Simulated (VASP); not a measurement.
A run of VASP 6.6.1:

Contents of INCAR:

```
PREC = Accurate
ENCUT = 520
EDIFF = 1E-6
ISMEAR = 0
SIGMA = 0.02
LREAL = Auto
LASPH = True
NELM = 60
ALGO = Normal
ISIF = 2
LWAVE = False
LCHARG = False
GGA = PS
NBANDS = 86
```

The input KPOINTS:

```
regular mesh
0
Gamma
  4 4 4
```

The input POSCAR:

```
CsPb2Br5
1.0
   -4.1845713588      4.1845713588      7.6425189260
    4.1845713588     -4.1845713588      7.6425189260
    4.1845713588      4.1845713588     -7.6425189260
Cs Pb Br
2 4 10
Direct
    0.7500000000      0.7500000000      0.0000000000
    0.2500000000      0.2500000000      0.0000000000
    0.6632128214      0.8367871786      0.5000000000
    0.3367871786      0.1632128214      0.5000000000
    0.8367871786      0.3367871786      0.1735743572
    0.1632128214      0.6632128214      0.8264256428
    0.5000000000      0.5000000000      0.0000000000
    0.0000000000      0.0000000000      0.0000000000
    0.7206490543      0.5247751452      0.5000000000
    0.2793509457      0.4752248548      0.5000000000
    0.0247751452      0.2206490543      0.5000000000
    0.9752248548      0.7793509457      0.5000000000
    0.5247751452      0.0247751452      0.8041260909
    0.4752248548      0.9752248548      0.1958739091
    0.2206490543      0.7206490543      0.1958739091
    0.7793509457      0.2793509457      0.8041260909
```

Potentials or basis: VASP PAW PBE potentials, release 64 (Cs_sv, Pb_d, Br).

Run with:

```console
$ cat potpaw_PBE.64/Cs_sv/POTCAR potpaw_PBE.64/Pb_d/POTCAR potpaw_PBE.64/Br/POTCAR > POTCAR
$ mpirun -np 1 vasp_std > vasp.out
```

Hardware: 1 thread of Intel Xeon 8259CL (shared host).

Question: Estimate the wall time of this run.

Answer: Run time: 36 min on 1 thread of Intel Xeon 8259CL, on a shared host, peak memory 0.94 GiB. Counts: scf iterations 15, k points 13.
